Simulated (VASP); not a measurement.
# AlNi (Pm-3m) in VASP: single point with PBEsol

Aim: the single point of AlNi with PBEsol.

Everything below comes from runs of VASP 6.6.1. Logs are shortened: lines on timing, memory, paths and dates and some standing lists are left out, and cuts for length are marked.

## 1. The cell of the first run

Symmetry: Pm-3m, No. 221, cubic system. The conventional cell has a = 2.862 Å, b = 2.862 Å, c = 2.862 Å, α = 90.00°, β = 90.00°, γ = 90.00°. Ni (site symmetry m-3m) has 8 Al at 2.48 Å and 6 Ni at 2.86 Å within 3.3 Å. Within 3.3 Å of Al (site symmetry m-3m) lie 8 Ni at 2.48 Å and 6 Al at 2.86 Å.

## 2. Single point, PBEsol

Input file POSCAR:

```
AlNi
1.0
    2.8620229932      0.0000000000      0.0000000000
    0.0000000000      2.8620229932      0.0000000000
    0.0000000000      0.0000000000      2.8620229932
Ni Al
1 1
Direct
    0.0000000000      0.0000000000      0.0000000000
    0.5000000000      0.5000000000      0.5000000000
```

Input file INCAR.step1:

```
SYSTEM = AlNi
ALGO = Normal
EDIFF = 1E-6
ENCUT = 520
GGA = PS
GGA_COMPAT = .FALSE.
ISIF = 2
ISMEAR = 0
LASPH = .TRUE.
LCHARG = .TRUE.
LMAXMIX = 4
LORBIT = 11
LREAL = .FALSE.
LWAVE = .FALSE.
NBANDS = 14
NEDOS = 2001
NELM = 120
PREC = Accurate
SIGMA = 0.1
```

Input file KPOINTS.step1:

```
k-points
0
G
  14 14 14
  0 0 0
```

Input file INCAR.step2:

```
SYSTEM = AlNi
ALGO = Normal
EDIFF = 1E-6
ENCUT = 520
GGA = PS
GGA_COMPAT = .FALSE.
ICHARG = 11
ISIF = 2
ISMEAR = -5
LASPH = .TRUE.
LCHARG = .FALSE.
LMAXMIX = 4
LORBIT = 10
LREAL = .FALSE.
LWAVE = .FALSE.
NEDOS = 2001
NELM = 120
PREC = Accurate
SIGMA = 0.1
```

Input file KPOINTS.step2:

```
k-points
0
G
  21 21 21
  0 0 0
```

Potentials or basis: VASP PAW PBE potentials, release 64 (Ni, Al).

Started as:

```sh
$ cat potpaw_PBE.64/Ni/POTCAR potpaw_PBE.64/Al/POTCAR > POTCAR
$ cp INCAR.step1 INCAR
$ cp KPOINTS.step1 KPOINTS
$ mpirun -np 1 vasp_std > vasp.out
$ cp INCAR.step2 INCAR
$ cp KPOINTS.step2 KPOINTS
$ mpirun -np 1 vasp_std > vasp.out
```

OUTCAR:

```text
SYSTEM = AlNi
   EDIFF = 1E-6
   ENCUT = 520
   GGA = PS
   ICHARG = 11
   ISIF = 2
   ISMEAR = -5
   LASPH = .TRUE.
   LORBIT = 10
   LREAL = .FALSE.
   NELM = 120
   PREC = Accurate

 ion  position               nearest neighbor table
   1  0.000  0.000  0.000-   2 2.48   2 2.48   2 2.48   2 2.48   2 2.48   2 2.48   2 2.48   2 2.48

   2  0.500  0.500  0.500-   1 2.48   1 2.48   1 2.48   1 2.48   1 2.48   1 2.48   1 2.48   1 2.48

  LATTYP: Found a simple cubic cell.
 ALAT       =     2.8620229932

  Lattice vectors:

 A1 = (   2.8620229932,   0.0000000000,   0.0000000000)
 A2 = (   0.0000000000,   2.8620229932,   0.0000000000)
 A3 = (   0.0000000000,   0.0000000000,   2.8620229932)

Analysis of symmetry for initial positions (statically):
=====================================================================
 Subroutine PRICEL returns:
 Original cell was already a primitive cell.

 Routine SETGRP: Setting up the symmetry group for a
 simple cubic supercell.

 Subroutine GETGRP returns: Found 48 space group operations
 (whereof 48 operations were pure point group operations)
 out of a pool of 48 trial point group operations.

The static configuration has the point symmetry O_h .

Analysis of symmetry for dynamics (positions and initial velocities):
=====================================================================
 Subroutine PRICEL returns:
 Original cell was already a primitive cell.

 Routine SETGRP: Setting up the symmetry group for a
 simple cubic supercell.

 Subroutine GETGRP returns: Found 48 space group operations
 (whereof 48 operations were pure point group operations)
 out of a pool of 48 trial point group operations.

The dynamic configuration has the point symmetry O_h .

 Subroutine INISYM returns: Found 48 space group operations
 (whereof 48 operations are pure point group operations),
 and found     1 'primitive' translations

----------------------------------------------------------------------------------------

                                     Primitive cell

  volume of cell :      23.4433

  direct lattice vectors                    reciprocal lattice vectors
     2.862022993  0.000000000  0.000000000     0.349403203  0.000000000  0.000000000
     0.000000000  2.862022993  0.000000000     0.000000000  0.349403203  0.000000000
     0.000000000  0.000000000  2.862022993     0.000000000  0.000000000  0.349403203

  length of vectors
     2.862022993  2.862022993  2.862022993     0.349403203  0.349403203  0.349403203

  position of ions in fractional coordinates (direct lattice)
     0.000000000  0.000000000  0.000000000
     0.500000000  0.500000000  0.500000000

  ion indices of the primitive-cell ions
   primitive index   ion index
                 1           1
                 2           2

----------------------------------------------------------------------------------------

 KPOINTS: k-points

Automatic generation of k-mesh.
 Grid dimensions read from file:
 generate k-points for:   21   21   21

 Generating k-lattice:

  Cartesian coordinates                     Fractional coordinates (reciprocal lattice)
     0.016638248  0.000000000  0.000000000     0.047619048  0.000000000  0.000000000
     0.000000000  0.016638248  0.000000000     0.000000000  0.047619048  0.000000000
     0.000000000  0.000000000  0.016638248     0.000000000  0.000000000  0.047619048

  Length of vectors
     0.016638248  0.016638248  0.016638248

  Shift w.r.t. Gamma in fractional coordinates (k-lattice)
     0.000000000  0.000000000  0.000000000

 TETIRR: Found   4601 inequivalent tetrahedra from    55566

 Subroutine IBZKPT returns following result:
 ===========================================

 Found    286 irreducible k-points:

 Following reciprocal coordinates:
            Coordinates               Weight
  0.000000  0.000000  0.000000      1.000000
  0.047619  0.000000  0.000000      6.000000
  0.095238  0.000000  0.000000      6.000000
  0.142857  0.000000  0.000000      6.000000
  0.190476  0.000000  0.000000      6.000000
  0.238095  0.000000  0.000000      6.000000
[... 16 lines left out ...]
  0.142857  0.095238  0.000000     24.000000
  0.190476  0.095238  0.000000     24.000000
 [... further k-points ...]
   k-points           NKPTS =    286   k-points in BZ     NKDIM =    286   number of bands    NBANDS=     10
   number of dos      NEDOS =   2001   number of ions     NIONS =      2
   total plane-waves  NPLWV =  13824
   dimension x,y,z NGX =    24 NGY =   24 NGZ =   24
   dimension x,y,z NGXF=    48 NGYF=   48 NGZF=   48
   ions per type =               1   1
   NGX,Y,Z   is equivalent  to a cutoff of  13.94, 13.94, 13.94 a.u.
   NGXF,Y,Z  is equivalent  to a cutoff of  27.88, 27.88, 27.88 a.u.
 SYSTEM =  AlNi
   PREC   = accura    normal or accurate (medium, high low for compatibility)
   ISTART =      0    job   : 0-new  1-cont  2-samecut
   ICHARG =     11    charge: 1-file 2-atom 10-const
   ISPIN  =      1    spin polarized calculation?
   LNONCOLLINEAR =      F non collinear calculations
   LSORBIT =      F    spin-orbit coupling
   LASPH  =      T    aspherical Exc in radial PAW
   ENCUT  =  520.0 eV  38.22 Ry    6.18 a.u.   5.32  5.32  5.32*2*pi/ulx,y,z
   NELM   =    120;   NELMIN=  2; NELMDL=  0     # of ELM steps
   EDIFF  = 0.1E-05   stopping-criterion for ELM
   LREAL  =      F    real-space projection
   EDIFFG = 0.1E-04   stopping-criterion for IOM
   NSW    =      0    number of steps for IOM
   IBRION =     -1    ionic relax: 0-MD 1-quasi-New 2-CG
   NFREE  =      0    steps in history (QN), initial steepest desc. (CG)
   ISIF   =      2    stress and relaxation
   ISYM   =      2    0-nonsym 1-usesym 2-fastsym
   POTIM  = 0.5000    time-step for ionic-motion
   TEBEG  =    0.0;   TEEND  =   0.0 temperature during run
   PSTRESS=    0.0 pullay stress
   NELECT =      13.0000    total number of electrons
   NUPDOWN=      -1.0000    fix difference up-down
   EMIN   =  10.00;   EMAX   =-10.00  energy-range for DOS
   EFERMI =   0.00;   METHOD = LEGACY
   ISMEAR =    -5;   SIGMA  =   0.10  broadening in eV -4-tet -1-fermi 0-gaus
   EFERMI_NEDOS =   21; number of points for ismear=-14 and -15
   IALGO  =     38    algorithm
   IMIX   =      4    mixing-type and parameters
     AMIX     =   0.40;   BMIX     =  1.00
     AMIX_MAG =   1.60;   BMIX_MAG =  1.00
  volume/ion in A,a.u.               =      11.72        79.10
  Fermi-wavevector in a.u.,A,eV,Ry     =   1.344981  2.541646 24.612586  1.808974
  Thomas-Fermi vector in A             =   2.472931
   LORBIT       =     10    0 simple, 1 ext, 2 COOP (PROOUT), +10 PAW based schemes
   GGA     = PS    functional components
   LHFCALC =     F    Hartree Fock is set to
   AEXX    =    0.0000 exact exchange contribution
   IVDW    =     0    specifies the selected vdW correction
   LEPSILON=     F    determine dielectric tensor
   LRPA    =     F    only Hartree local field effects (RPA)
 non-spin polarized calculation
 Fermi weights with tetrahedron method with Bloechl corrections
  energy-cutoff  :      520.00
  volume of cell :       23.44
 maximum number of plane-waves:       655
 NGX is ok and might be reduce to    24

 number of electron      13.0000011 magnetization

 Free energy of the ion-electron system (eV)
  ---------------------------------------------------
  ext. energy  EPLUGINS =         0.00000000
  ---------------------------------------------------
  free energy    TOTEN  =       -11.58631584 eV

  energy without entropy =      -11.58631584  energy(sigma->0) =      -11.58631584

 E-fermi :  10.1648     XC(G=0): -12.2626

 val. band max:       10.1682434286   @ k =   0.3810   0.3333   0.1429
 cond. band min:      10.1321123439   @ k =   0.4762   0.3333   0.3333
 fundamental gap:     -0.0361310847
 Fermi energy:        10.1647558376

 k-point     1 :       0.0000    0.0000    0.0000
  band No.  band energies     occupation
      1      -1.1162      2.00000
      2       6.8276      2.00000
      3       6.8276      2.00000
      4       8.5774      2.00000
      5       8.5774      2.00000
      6       8.5774      2.00000
      7      15.7415      0.00000
      8      15.7415      0.00000
      9      15.7415      0.00000
     10      18.3709      0.00000

 k-point     2 :       0.0476    0.0000    0.0000
  band No.  band energies     occupation
      1      -1.0738      2.00000
      2       6.8252      2.00000
      3       6.8378      2.00000
      4       8.5584      2.00000
      5       8.5584      2.00000
      6       8.5794      2.00000
      7      15.2317      0.00000
      8      15.7978      0.00000
      9      15.7978      0.00000
     10      18.3729      0.00000

 k-point     3 :       0.0952    0.0000    0.0000
  band No.  band energies     occupation
      1      -0.9469      2.00000
      2       6.8134      2.00000
      3       6.8676      2.00000
      4       8.5042      2.00000
      5       8.5042      2.00000
      6       8.5853      2.00000
      7      14.2248      0.00000
      8      15.9640      0.00000
      9      15.9640      0.00000
     10      18.3783      0.00000
[... 248 lines left out ...]
 k-point    23 :       0.1429    0.0952    0.0000
  band No.  band energies     occupation
      1      -0.5689      2.00000
      2       6.8187      2.00000
      3       6.9152      2.00000
      4       8.3328      2.00000
      5       8.4265      2.00000
      6       8.5290      2.00000
      7      13.2588      0.00000
      8      14.7405      0.00000
      9      16.4505      0.00000
     10      19.2183      0.00000

 k-point    24 :       0.1905    0.0952    0.0000
  band No.  band energies     occupation
      1      -0.2776      2.00000
      2       6.7426      2.00000
      3       6.9761      2.00000
      4       8.2266      2.00000
      5       8.3293      2.00000
      6       8.5403      2.00000
      7      12.2460      0.00000
      8      15.0209      0.00000
      9      16.8102      0.00000
     10      19.3032      0.00000

 [... further k-points ...]

------------------------ aborting loop because EDIFF is reached ----------------------------------------

  FORCE on cell =-STRESS in cart. coord.  units (eV):
  Direction    XX          YY          ZZ          XY          YZ          ZX
  --------------------------------------------------------------------------------------
  -------------------------------------------------------------------------------------
  Total        0.0944808      0.0944808      0.0944808     -0.0000000      0.0000000     -0.0000000
  in kB        6.4570585      6.4570585      6.4570585     -0.0000000      0.0000000     -0.0000000
  external PRESSURE =       6.4570585 kB  Pullay stress =       0.0000000 kB

 VOLUME and BASIS-vectors are now :
 -----------------------------------------------------------------------------
  energy-cutoff  :      520.00
  volume of cell :       23.44
      direct lattice vectors                 reciprocal lattice vectors
     2.862022993  0.000000000  0.000000000     0.349403203  0.000000000  0.000000000
     0.000000000  2.862022993  0.000000000     0.000000000  0.349403203  0.000000000
     0.000000000  0.000000000  2.862022993     0.000000000  0.000000000  0.349403203

 POSITION                                       TOTAL-FORCE (eV/Angst)
 -----------------------------------------------------------------------------------
      0.00000      0.00000      0.00000         0.000000      0.000000      0.000000
      1.43101      1.43101      1.43101         0.000000      0.000000      0.000000
 -----------------------------------------------------------------------------------
    total drift:                               -0.000000      0.000000      0.000000

  FREE ENERGIE OF THE ION-ELECTRON SYSTEM (eV)
  ---------------------------------------------------
  free  energy   TOTEN  =       -11.5863158444 eV

  energy  without entropy=      -11.5863158444  energy(sigma->0) =      -11.58631584

 total charge

# of ion       s       p       d       tot
------------------------------------------
    1        0.488   0.537   8.489   9.514
    2        0.385   0.421   0.000   0.806
--------------------------------------------------
tot          0.873   0.958   8.489  10.320
```

It took 64 s on 1 thread of Intel Xeon 8481C, shared host; peak memory 0.2 GiB.

Results:

```yaml
Valence_electrons_inside_the_program's_atomic_spheres: Ni 9.51; Al 0.81
```

Levels at points of the mesh, in eV from the Fermi level:
| k point | band 2 | band 3 | band 4 | band 5 | band 6 | band 7 | band 8 | band 9 | band 10 |
| --- | --- | --- | --- | --- | --- | --- | --- | --- | --- |
| (0.00, 0.00, 0.00) | -3.34 | -3.34 | -1.59 | -1.59 | -1.59 | 5.58 | 5.58 | 5.58 | 8.21 |

Caveat: the PAW data sets were made with another functional, which shifts forces and pressure a little. Spin polarisation is off, so any magnetic state and its effect on volume and gap are missing.
